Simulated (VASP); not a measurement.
# Cr (Im-3m) in VASP: a series of runs, part 2 of 2

VASP 6.6.1.

## Step 4: Single point, LDA

INCAR

```
ALGO = Normal ; EDIFF = 1E-6
ENCUT = 500 ; GGA = CA
GGA_COMPAT = F ; ISIF = 2
ISMEAR = 1 ; LASPH = T
LCHARG = T ; LELF = T
LREAL = F ; LVHAR = T
LWAVE = F ; NBANDS = 12
NELM = 120 ; PREC = Accurate
SIGMA = 1.0
```

KPOINTS

```
k-points
0
Gamma
  16 16 16
```

POSCAR

```
Cr
1.0
   -1.3942485114      1.3942485114      1.3942485114
    1.3942485114     -1.3942485114      1.3942485114
    1.3942485114      1.3942485114     -1.3942485114
Cr
1
Direct
    0.0000000000      0.0000000000      0.0000000000
```

Potentials or basis: VASP PAW LDA potentials, release 64 (Cr_pv).

Command:

```console
$ cat potpaw_LDA.64/Cr_pv/POTCAR > POTCAR
$ mpirun -np 1 vasp_std > vasp.out
```

OUTCAR:

```text
EDIFF = 1E-6
   ENCUT = 500
   GGA = CA
   ISIF = 2
   ISMEAR = 1
   LASPH = T
   LREAL = F
   NELM = 120
   PREC = Accurate

 ion  position               nearest neighbor table
   1  0.000  0.000  0.000-

  LATTYP: Found a body centered cubic cell.
 ALAT       =     2.7884970228

  Lattice vectors:

 A1 = (  -1.3942485114,   1.3942485114,   1.3942485114)
 A2 = (   1.3942485114,  -1.3942485114,   1.3942485114)
 A3 = (   1.3942485114,   1.3942485114,  -1.3942485114)

Analysis of symmetry for initial positions (statically):
=====================================================================
 Subroutine PRICEL returns:
 Original cell was already a primitive cell.

 Routine SETGRP: Setting up the symmetry group for a
 body centered cubic supercell.

 Subroutine GETGRP returns: Found 48 space group operations
 (whereof 48 operations were pure point group operations)
 out of a pool of 48 trial point group operations.

The static configuration has the point symmetry O_h .

Analysis of symmetry for dynamics (positions and initial velocities):
=====================================================================
 Subroutine PRICEL returns:
 Original cell was already a primitive cell.

 Routine SETGRP: Setting up the symmetry group for a
 body centered cubic supercell.

 Subroutine GETGRP returns: Found 48 space group operations
 (whereof 48 operations were pure point group operations)
 out of a pool of 48 trial point group operations.

The dynamic configuration has the point symmetry O_h .

 Subroutine INISYM returns: Found 48 space group operations
 (whereof 48 operations are pure point group operations),
 and found     1 'primitive' translations

----------------------------------------------------------------------------------------

                                     Primitive cell

  volume of cell :      10.8413

  direct lattice vectors                    reciprocal lattice vectors
    -1.394248511  1.394248511  1.394248511     0.000000000  0.358616126  0.358616126
     1.394248511 -1.394248511  1.394248511     0.358616126  0.000000000  0.358616126
     1.394248511  1.394248511 -1.394248511     0.358616126  0.358616126  0.000000000

  length of vectors
     2.414909260  2.414909260  2.414909260     0.507159789  0.507159789  0.507159789

  position of ions in fractional coordinates (direct lattice)
     0.000000000  0.000000000  0.000000000

  ion indices of the primitive-cell ions
   primitive index   ion index
                 1           1

----------------------------------------------------------------------------------------

 KPOINTS: k-points

Automatic generation of k-mesh.
 Grid dimensions read from file:
 generate k-points for:   16   16   16

 Generating k-lattice:

  Cartesian coordinates                     Fractional coordinates (reciprocal lattice)
     0.000000000  0.022413508  0.022413508     0.062500000  0.000000000  0.000000000
     0.022413508  0.000000000  0.022413508     0.000000000  0.062500000  0.000000000
     0.022413508  0.022413508  0.000000000     0.000000000  0.000000000  0.062500000

  Length of vectors
     0.031697487  0.031697487  0.031697487

  Shift w.r.t. Gamma in fractional coordinates (k-lattice)
     0.000000000  0.000000000  0.000000000

 Subroutine IBZKPT returns following result:
 ===========================================

 Found    145 irreducible k-points:

 Following reciprocal coordinates:
            Coordinates               Weight
  0.000000  0.000000  0.000000      1.000000
  0.062500  0.000000  0.000000     12.000000
  0.125000  0.000000  0.000000     12.000000
  0.187500  0.000000  0.000000     12.000000
  0.250000  0.000000  0.000000     12.000000
  0.312500  0.000000  0.000000     12.000000
[... 16 lines left out ...]
  0.187500  0.187500  0.000000     24.000000
  0.250000  0.187500  0.000000     48.000000
 [... further k-points ...]
   k-points           NKPTS =    145   k-points in BZ     NKDIM =    145   number of bands    NBANDS=     12
   number of dos      NEDOS =    301   number of ions     NIONS =      1
   total plane-waves  NPLWV =   5832
   dimension x,y,z NGX =    18 NGY =   18 NGZ =   18
   dimension x,y,z NGXF=    36 NGYF=   36 NGZF=   36
   ions per type =               1
   NGX,Y,Z   is equivalent  to a cutoff of  12.39, 12.39, 12.39 a.u.
   NGXF,Y,Z  is equivalent  to a cutoff of  24.78, 24.78, 24.78 a.u.
 SYSTEM =  unknown system
   PREC   = accura    normal or accurate (medium, high low for compatibility)
   ISTART =      0    job   : 0-new  1-cont  2-samecut
   ICHARG =      2    charge: 1-file 2-atom 10-const
   ISPIN  =      1    spin polarized calculation?
   LNONCOLLINEAR =      F non collinear calculations
   LSORBIT =      F    spin-orbit coupling
   LASPH  =      T    aspherical Exc in radial PAW
   ENCUT  =  500.0 eV  36.75 Ry    6.06 a.u.   4.40  4.40  4.40*2*pi/ulx,y,z
   NELM   =    120;   NELMIN=  2; NELMDL= -5     # of ELM steps
   EDIFF  = 0.1E-05   stopping-criterion for ELM
   LREAL  =      F    real-space projection
   EDIFFG = 0.1E-04   stopping-criterion for IOM
   NSW    =      0    number of steps for IOM
   IBRION =     -1    ionic relax: 0-MD 1-quasi-New 2-CG
   NFREE  =      0    steps in history (QN), initial steepest desc. (CG)
   ISIF   =      2    stress and relaxation
   ISYM   =      2    0-nonsym 1-usesym 2-fastsym
   POTIM  = 0.5000    time-step for ionic-motion
   TEBEG  =    0.0;   TEEND  =   0.0 temperature during run
   PSTRESS=    0.0 pullay stress
   NELECT =      12.0000    total number of electrons
   NUPDOWN=      -1.0000    fix difference up-down
   EMIN   =  10.00;   EMAX   =-10.00  energy-range for DOS
   EFERMI =   0.00;   METHOD = LEGACY
   ISMEAR =     1;   SIGMA  =   1.00  broadening in eV -4-tet -1-fermi 0-gaus
   EFERMI_NEDOS =   21; number of points for ismear=-14 and -15
   IALGO  =     38    algorithm
   IMIX   =      4    mixing-type and parameters
     AMIX     =   0.40;   BMIX     =  1.00
     AMIX_MAG =   1.60;   BMIX_MAG =  1.00
  volume/ion in A,a.u.               =      10.84        73.16
  Fermi-wavevector in a.u.,A,eV,Ry     =   1.693460  3.200176 39.018901  2.867808
  Thomas-Fermi vector in A             =   2.774862
   LORBIT       =      0    0 simple, 1 ext, 2 COOP (PROOUT), +10 PAW based schemes
   GGA     = CA    functional components
   LHFCALC =     F    Hartree Fock is set to
   AEXX    =    0.0000 exact exchange contribution
   IVDW    =     0    specifies the selected vdW correction
   LEPSILON=     F    determine dielectric tensor
   LRPA    =     F    only Hartree local field effects (RPA)
 non-spin polarized calculation
 Methfessel and Paxton  Order N= 1 SIGMA  =   1.00
  energy-cutoff  :      500.00
  volume of cell :       10.84
 maximum number of plane-waves:       285
 NGX is ok and might be reduce to    18
   NGX =  9   NGY =  9   NGZ =  9

 number of electron      12.0000011 magnetization

 Free energy of the ion-electron system (eV)
  ---------------------------------------------------
  ext. energy  EPLUGINS =         0.00000000
  ---------------------------------------------------
  free energy    TOTEN  =       -10.58283346 eV

  energy without entropy =      -10.72404595  energy(sigma->0) =      -10.62990429

 E-fermi :  11.6777     XC(G=0): -14.3781

 val. band max:       11.6524939224   @ k =   0.3750   0.0625   0.0000
 cond. band min:      11.6776913458   @ k =  -0.1875   0.1875   0.1250
 fundamental gap:      0.0251974235
 Fermi energy:        11.6776898179

 k-point     1 :       0.0000    0.0000    0.0000
  band No.  band energies     occupation
      1     -30.5294      2.00000
      2     -30.5294      2.00000
      3     -30.5294      2.00000
      4       3.7258      2.00000
      5      10.7141      2.04186
      6      10.7141      2.04186
      7      10.7141      2.04186
      8      12.8881     -0.07085
      9      12.8881     -0.07085
     10      17.0993     -0.00000
     11      34.5547      0.00000
     12      34.5547      0.00000

 k-point     2 :       0.0625    0.0000    0.0000
  band No.  band energies     occupation
      1     -30.5760      2.00000
      2     -30.5435      2.00000
      3     -30.5300      2.00000
      4       3.9080      2.00000
      5      10.6407      2.05710
      6      10.7021      2.04482
      7      10.8418      1.99733
      8      12.8053     -0.06761
      9      12.8931     -0.07089
     10      17.0990     -0.00000
     11      34.2098      0.00000
     12      34.5222      0.00000
[... 316 lines left out ...]
 k-point    24 :       0.2500    0.1875    0.0000
  band No.  band energies     occupation
      1     -31.4284      2.00000
      2     -30.8930      2.00000
      3     -30.6267      2.00000
      4       7.8006      2.00000
      5       9.2898      2.00377
      6      10.0083      2.03980
      7      12.5412     -0.00912
      8      13.3911     -0.03593
      9      15.2644     -0.00000
     10      17.0986     -0.00000
     11      26.2829     -0.00000
     12      27.9162     -0.00000

 [... further k-points ...]
[... 5 lines left out ...]
  --------------------------------------------------------------------------------------
  -------------------------------------------------------------------------------------
  Total       -0.1510593     -0.1510593     -0.1510593     -0.0000000      0.0000000     -0.0000000
  in kB      -22.3242822    -22.3242822    -22.3242822     -0.0000000      0.0000000     -0.0000000
  external PRESSURE =     -22.3242822 kB  Pullay stress =       0.0000000 kB

 VOLUME and BASIS-vectors are now :
 -----------------------------------------------------------------------------
  energy-cutoff  :      500.00
  volume of cell :       10.84
      direct lattice vectors                 reciprocal lattice vectors
    -1.394248511  1.394248511  1.394248511     0.000000000  0.358616126  0.358616126
     1.394248511 -1.394248511  1.394248511     0.358616126  0.000000000  0.358616126
     1.394248511  1.394248511 -1.394248511     0.358616126  0.358616126  0.000000000

 POSITION                                       TOTAL-FORCE (eV/Angst)
 -----------------------------------------------------------------------------------
      0.00000      0.00000      0.00000        -0.000000      0.000000     -0.000000
 -----------------------------------------------------------------------------------
    total drift:                                0.000000     -0.000000      0.000000

  FREE ENERGIE OF THE ION-ELECTRON SYSTEM (eV)
  ---------------------------------------------------
  free  energy   TOTEN  =       -10.5828334579 eV

  energy  without entropy=      -10.7240459536  energy(sigma->0) =      -10.62990429
```

OSZICAR:

```text
N       E                     dE             d eps       ncg     rms          rms(c)
DAV:   1     0.762276471912E+02    0.76228E+02   -0.68961E+03  3504   0.117E+03
DAV:   2    -0.111563997789E+02   -0.87384E+02   -0.84027E+02  3556   0.292E+02
DAV:   3    -0.122598874355E+02   -0.11035E+01   -0.10993E+01  3776   0.396E+01
DAV:   4    -0.122652507646E+02   -0.53633E-02   -0.53632E-02  3740   0.277E+00
DAV:   5    -0.122653133757E+02   -0.62611E-04   -0.62610E-04  3740   0.274E-01    0.119E+01
DAV:   6    -0.106240861080E+02    0.16412E+01   -0.41653E+00  3628   0.351E+01    0.154E+00
DAV:   7    -0.105973626235E+02    0.26723E-01   -0.49666E-02  3544   0.307E+00    0.830E-01
DAV:   8    -0.105828213464E+02    0.14541E-01   -0.36763E-03  3776   0.987E-01    0.886E-02
DAV:   9    -0.105828285885E+02   -0.72421E-05   -0.39228E-04  3512   0.315E-01    0.157E-02
DAV:  10    -0.105828332552E+02   -0.46667E-05   -0.77240E-06  3840   0.488E-02    0.495E-03
DAV:  11    -0.105828334579E+02   -0.20274E-06   -0.26743E-07  1936   0.696E-03
   1 F= -.10582833E+02 E0= -.10629904E+02  d E =0.141212E+00
```

It took 32 s on 1 thread of AMD EPYC 7R13, shared host; peak memory 0.1 GiB.

What came out:

```
Free energy            : -10.5828 eV
Pressure               : -2.2 GPa
Band gap on the k mesh : zero (bands 6 and 7 overlap by 3.70 eV)
```

Levels at points of the mesh, in eV from the Fermi level:
```
           k point  band 2  band 3  band 4  band 5  band 6  band 7  band 8  band 9  band 10  band 11
(0.00, 0.00, 0.00)  -42.21  -42.21   -7.95   -0.96   -0.96   -0.96    1.21    1.21     5.42    22.88
(0.50, 0.00, 0.00)  -42.56  -42.22   -4.72   -2.66    1.25    1.44    1.59    3.17     5.42    10.78
(0.50, 0.50, 0.50)  -42.99  -42.99   -4.72   -4.72    2.74    2.74    2.74    5.42    11.26    11.26
```

Caveat: so wide a smearing shifts energies and pressures; an empty level that is flat over the whole mesh can mark a ghost state of the potentials, or a narrow d or f band; the run has no spin polarisation.

## Step 5: Summary

```csv
smearing,gap on the mesh (eV),pressure (GPa)
methfessel-paxton 0.1 eV,none,-0.1
methfessel-paxton 0.6 eV,none,-0.6
methfessel-paxton 1 eV,none,-2.2
```

Alike in all rows: task single point; level LDA; potentials or basis VASP PAW LDA potentials, release 64 (Cr_pv); no spin polarisation; cell as given; k mesh 16 × 16 × 16; cutoff (eV) 500.

Caveats: an empty level that is flat over the whole mesh can mark a ghost state of the potentials, or a narrow d or f band; the run has no spin polarisation; so wide a smearing shifts energies and pressures (at least some runs).

Absolute energies hang on the potentials; compare differences alone.
